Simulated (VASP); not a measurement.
Wanted: the native input for a VASP 6.6.1 run.

| Quantity | Value |
| --- | --- |
| Task | single point |
| Functional | PBE |
| Potentials or basis | VASP PAW PBE potentials, release 64 (Sc_sv, Al, P) |
| Cutoff | 520 eV |
| k mesh | 12 × 12 × 12 |
| Occupations | gaussian, width 0.1 eV |
| Spin | no spin polarisation |
| Dipole correction | no |
| Further INCAR settings | ALGO = Normal; EDIFF = 1e-07; NBANDS = 25 |

The structure of ScAl2P3 lies in POSCAR:

```
ScAl2P3
1.0
    2.7270530655      1.5744648215      3.9670121748
   -2.7270530655      1.5744648215      3.9670121748
    0.0000000000     -3.1489296429      3.9670121748
Sc Al P
1 2 3
Direct
    0.5000000000      0.5000000000      0.5000000000
    0.1263054812      0.1263054812      0.1263054812
    0.8736945188      0.8736945188      0.8736945188
    0.5000000000      0.0000000000      0.5000000000
    0.0000000000      0.5000000000      0.5000000000
    0.5000000000      0.5000000000      0.0000000000
```

The cell was generated, and may not be a known phase.

These files were run (other wordings do the same):

INCAR

```
SYSTEM = ScAl2P3
ALGO = Normal ; EDIFF = 1E-7
ENCUT = 520 ; GGA = PE
ISIF = 2 ; ISMEAR = 0
LASPH = .True. ; LCHARG = .False.
LREAL = .False. ; LWAVE = .False.
NBANDS = 25 ; NELM = 60
PREC = Accurate ; SIGMA = 0.1
```

KPOINTS

```
k-points
0
Gamma
  12 12 12
  0 0 0
```

Potentials or basis: VASP PAW PBE potentials, release 64 (Sc_sv, Al, P).

Launch:

```console
$ cat potpaw_PBE.64/Sc_sv/POTCAR potpaw_PBE.64/Al/POTCAR potpaw_PBE.64/P/POTCAR > POTCAR
$ mpirun -np 1 vasp_std > vasp.out
```

Results of the run:

* Pressure: 0.1 GPa
* Band gap on the k mesh: zero (bands 16 and 17 overlap by 3.07 eV)

It took 6.4 min on 1 thread of Intel(R) Xeon(R) 6975P-C (Granite Rapids), with other jobs on the host, peak memory 0.58 GiB.
